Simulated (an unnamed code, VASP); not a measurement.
## Ca: VASP beside the unnamed code

```
Ca
1.0
     0.00000    2.90597    2.90597
     2.90597    0.00000    2.90597
     2.90597    2.90597    0.00000
Ca
1
Direct
  0.00000 0.00000 0.00000
```

Change from the starting cell: strain +0.040 along x and y, +0.040 along z, atoms carried along.

Alike in both runs: task single point; functional PBE; k mesh 14 × 14 × 14; occupations gaussian, width 0.15 eV; no spin polarisation.

|  | VASP | unnamed code |
| --- | --- | --- |
| version | VASP 6.6.1 | unnamed code |
| potentials or method | VASP PAW PBE potentials, release 64 (Ca_sv) | scalar-relativistic, plane waves, PAW |
| plane-wave cutoff (eV) | 520 | 420 |
| valence electrons in the cell | 10 | 10 |

|  | VASP | unnamed code | unnamed code less VASP |
| --- | --- | --- | --- |
| gap on the k mesh at the Fermi level (eV) | none | none | - |
| pressure (GPa) | -2.0 | -2.0 | -0.01 |

A gap of «none» marks a metal or a gap that the smearing closes. The functional is the same, so the differences come from potentials, cutoffs and numerics.

Time and hardware:

- unnamed code: 2.3 s of wall time on 1 thread of an Arm Neoverse V1, started by `dft run input.yaml --threads 1 --pin off --max-ram 2560MiB --backend cpu --events-out ev --progress --plain --runs-dir out`.

Each time is that of a single run on a host shared with other jobs, which can slow it. A run may also have computed things that aren't shown. The unnamed code was a development build.
